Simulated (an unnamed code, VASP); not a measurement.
Two plane-wave programs on Zr5N2

```
CELL_PARAMETERS angstrom
1.63288 0.94275 13.22550
-1.63288 0.94275 13.22550
0.00000 -1.88549 13.22550
ATOMIC_POSITIONS crystal
Zr 0.59848 0.59848 0.59848
Zr 0.20193 0.20193 0.20193
Zr 0.40152 0.40152 0.40152
Zr 0.79807 0.79807 0.79807
Zr 0.00000 0.00000 0.00000
N 0.89973 0.89973 0.89973
N 0.10027 0.10027 0.10027
```

Change from the starting cell: built by hand: vacancy-ordered rocksalt, 15-layer (R-3m, No. 166).

Alike in both runs: functional PBE; k mesh 6 × 6 × 6; occupations gaussian, width 0.2 eV; no spin polarisation.

The unnamed code relaxed the structure, and its values are those at the end. VASP's run is a single point on that final structure, the one shown.

|  | VASP | unnamed code |
| --- | --- | --- |
| version | VASP 6.6.1 | unnamed code |
| potentials or method | VASP PAW PBE potentials, release 64 (Zr_sv, N) | scalar-relativistic, plane waves, PAW |
| plane-wave cutoff (eV) | 520 | 420 |
| valence electrons in the cell | 70 | 70 |

The unnamed code gave:

* gap on the k mesh at the Fermi level (eV): none
* pressure (GPa): 0.2
* rms of the force components (eV/Å): 0.004

Problem. What did VASP give for the same quantities?

Solution. gap on the k mesh at the Fermi level (eV): none; pressure (GPa): 0.3; rms of the force components (eV/Å): 0.006.

A gap of «none» marks a metal or a gap that the smearing closes. The functional is the same, so the differences come from potentials, cutoffs and numerics.

The k mesh is coarse, so the values compare programs but aren't converged.

Run times:

|  | unnamed code | VASP |
| --- | --- | --- |
| wall time | 32 s | not given |
| run on | 1 thread | 1 core |
| processor | Intel Xeon 6975P-C (Granite Rapids) | Intel Xeon 6975P-C (Granite Rapids) |
| launch command | `dft run input.yaml --threads 1 --pin off --max-ram 2560MiB --backend cpu --events-out ev --progress --plain --runs-dir out` | `mpirun -np 1 vasp_std > vasp.out` |

Each run was timed once on a shared host, so it is rough. The unnamed code's time covers its whole relaxation, of 6 steps. The unnamed code was a development build.
